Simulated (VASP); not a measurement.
YN, 2 atoms in the cell. Symmetry: F-43m, No. 216, cubic system. Conventional cell: a = 5.255 Å, b = 5.255 Å, c = 5.255 Å, α = 90.00°, β = 90.00°, γ = 90.00°. Y (site symmetry -43m) has 4 N at 2.28 Å within 3.0 Å. Within 3.0 Å of N (site symmetry -43m) lie 4 Y at 2.28 Å. 

```yaml
Program: VASP 6.6.1
Task: single point
Functional: BLYP
Dispersion: D4
Potentials_or_basis: VASP PAW PBE potentials, release 64 (Y_sv, N)
Cutoff: 600 eV
k_mesh: 9 × 9 × 9
Occupations: fermi-dirac, width 0.05 eV
Spin: no spin polarisation
Dipole_correction: no
Further_INCAR_settings: ALGO = Normal; EDIFF = 1e-06; NBANDS = 15
```

Potentials or basis: VASP PAW PBE potentials, release 64 (Y_sv, N).

Run with:

```bash
$ cat potpaw_PBE.64/Y_sv/POTCAR potpaw_PBE.64/N/POTCAR > POTCAR
$ mpirun -np 1 vasp_std > vasp.out
```

Hardware: 1 thread of AMD EPYC 7R43 64-Core Processor (Zen 3), on a shared host.

Question: Estimate the wall time of this run.

Answer: Run time: 49 s on 1 thread of AMD EPYC 7R43 64-Core Processor (Zen 3) (shared host), peak memory 0.16 GiB. Counts: scf iterations 14, k points 35.
